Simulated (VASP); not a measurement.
Crystal: TaH.

```
CELL_PARAMETERS angstrom
3.06154 0.00000 0.00000
-1.53077 2.65137 0.00000
0.00000 0.00000 3.36911
ATOMIC_POSITIONS crystal
Ta 0.00000 0.00000 0.09410
H 0.00000 0.00000 0.59973
```

The cell was generated, and may not be a known phase.

```yaml
Program: VASP 6.6.1
Task: relaxation of cell and atoms
Functional: PBE
Potentials_or_basis: VASP PAW PBE potentials, release 64 (Ta_pv, H)
Cutoff: 500 eV
k_mesh: 7 × 7 × 6
Occupations: gaussian, width 0.2 eV
Spin: no spin polarisation
```

At the start: pressure 0.8 GPa; volume 13.67 Å³/atom.

**Question.** How do energy, volume and symmetry change on relaxing?

**Answer.** Over 7 steps the energy falls by 137.2 meV/atom and the volume is 13.17 Å³/atom (-3.7 %); space group P6/mmm (No. 191, to 0.1 Å) before and after.

The path:
```csv
step,energy change (eV),largest force (eV/Å),pressure (GPa),volume (Å³)
1,0.0000,0.5382,0.81,27.35
2,-0.2460,0.3919,-4.26,27.41
3,-0.2547,0.3455,-4.04,27.43
4,-0.2549,0.3512,-4.07,27.43
5,-0.2730,0.0367,0.80,26.13
6,-0.2740,0.0362,-0.14,26.36
7,-0.2744,0.0027,0.05,26.34
```

Final structure:
```
CELL_PARAMETERS angstrom
2.89206 0.00000 0.00000
-1.44603 2.50460 0.00000
0.00000 0.00000 3.63616
ATOMIC_POSITIONS crystal
Ta 0.00000 0.00000 0.09689
H 0.00000 0.00000 0.59694
```

Time and hardware: the PBE cell relaxation behind this (2 atoms in its input) took 37 s of wall time on one MPI rank of Intel Xeon 8481C. Launch command: `mpirun -np 1 vasp_std > vasp.out`. The host was shared with other jobs, which can slow a run.
